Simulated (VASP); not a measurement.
CsBr: single point with r2SCAN

The system is CsBr.

```
CELL_PARAMETERS angstrom
0.00000 3.65696 3.65696
3.65696 0.00000 3.65696
3.65696 3.65696 0.00000
ATOMIC_POSITIONS crystal
Cs 0.00000 0.00000 0.00000
Br 0.50000 0.50000 0.50000
```

| Item | Value |
| --- | --- |
| Program | VASP 6.6.1 |
| Task | single point |
| Functional | r2SCAN |
| Potentials or basis | VASP PAW PBE potentials, release 64 (Cs_sv, Br) |
| Cutoff | 550 eV |
| k mesh | 6 × 6 × 6 |
| Occupations | gaussian, width 0.01 eV |
| Spin | no spin polarisation |

```
Pressure               : 0.0 GPa
Band gap on the k mesh : 4.89 eV
```

Levels at points of the mesh, in eV from the valence-band top:
| k point | band 4 | band 5 | band 6 | band 7 | band 8 | band 9 | band 10 | band 11 | band 12 | band 13 |
| --- | --- | --- | --- | --- | --- | --- | --- | --- | --- | --- |
| (0.00, 0.00, 0.00) | -6.26 | -6.26 | 0.00 | 0.00 | 0.00 | 4.89 | 7.01 | 7.01 | 7.01 | 7.95 |
| (0.50, 0.00, 0.00) | -6.26 | -6.26 | -0.68 | -0.34 | -0.34 | 7.18 | 7.34 | 8.79 | 8.79 | 10.51 |
| (0.50, 0.50, 0.00) | -6.37 | -6.37 | -0.12 | -0.03 | -0.03 | 5.49 | 7.42 | 8.90 | 9.04 | 9.54 |

It took 3.5 min on 1 thread of Intel Xeon 8259CL, with other jobs on the host, peak memory 0.27 GiB.

Caveat: the structure was generated, so it needn't be the stable form of CsBr; the PAW data sets were made with another functional, which shifts forces and pressure a little; spin-orbit coupling is left out, which moves the levels of the heavy elements.
